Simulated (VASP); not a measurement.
Wanted: the native input for a VASP 6.6.1 run.

- Task: relaxation of cell and atoms
- Functional: PBE
- Potentials or basis: VASP PAW PBE potentials, release 64 (In_d, P)
- Cutoff: 500 eV
- k mesh: 10 × 10 × 10
- Occupations: gaussian, width 0.02 eV
- Spin: no spin polarisation
- Dipole correction: no
- Further INCAR settings: ALGO = Normal; EDIFF = 1e-07; IBRION = 2; EDIFFG = -0.002; NSW = 100; ISIF = 3

The structure of InP lies in POSCAR:

```
InP
1.0
    0.0000000000      2.9799784697      2.9799784697
    2.9799784697      0.0000000000      2.9799784697
    2.9799784697      2.9799784697      0.0000000000
In P
1 1
Direct
    0.0000000000      0.0000000000      0.0000000000
    0.2500000000      0.2500000000      0.2500000000
```

The input as run:

INCAR

```
PREC     = Accurate       # precision mode
ENCUT    = 500            # plane-wave cutoff, eV
EDIFF    = 1E-7           # SCF threshold, eV
ISMEAR   = 0              # smearing method
SIGMA    = 0.02           # smearing width, eV
LREAL    = F              # projectors in reciprocal space
LASPH    = T              # aspherical terms in the spheres
NELM     = 120            # most SCF steps
ALGO     = Normal         # electronic algorithm
ISIF     = 3              # what is computed and relaxed
LWAVE    = F              # write WAVECAR
LCHARG   = F              # write CHGCAR
GGA      = PE             # functional
IBRION   = 2              # ionic algorithm
NSW      = 100            # ionic steps
EDIFFG   = -0.002         # ionic threshold
GGA_COMPAT= F            
NELMIN   = 4
```

KPOINTS

```
Automatic mesh
0
Gamma
  10 10 10
```

Potentials or basis: VASP PAW PBE potentials, release 64 (In_d, P).

The run is started by

```bash
$ cat potpaw_PBE.64/In_d/POTCAR potpaw_PBE.64/P/POTCAR > POTCAR
$ mpirun -np 1 vasp_std > vasp.out
```

Results of the run:

The relaxed volume is 26.44 Å³/atom, the relaxed cell is a = 4.213 Å, b = 4.213 Å, c = 4.213 Å, α = 60.00°, β = 60.00°, γ = 60.00° and the space group after relaxing (to 0.1 Å) is F-43m (No. 216). The energy gained by relaxing is 0.0 meV/atom and the ionic steps are 3. The pressure after relaxing is 0.0 GPa and the band gap on the k mesh is 0.44 eV.

Caveat: semilocal functionals underestimate gaps, and a narrow one can read as zero; spin-orbit coupling is left out, which moves the levels of the heavy elements.

Wall time 64 s on 1 thread of Intel(R) Xeon(R) Processor (Emerald Rapids), on a shared host, peak memory 0.2 GiB.
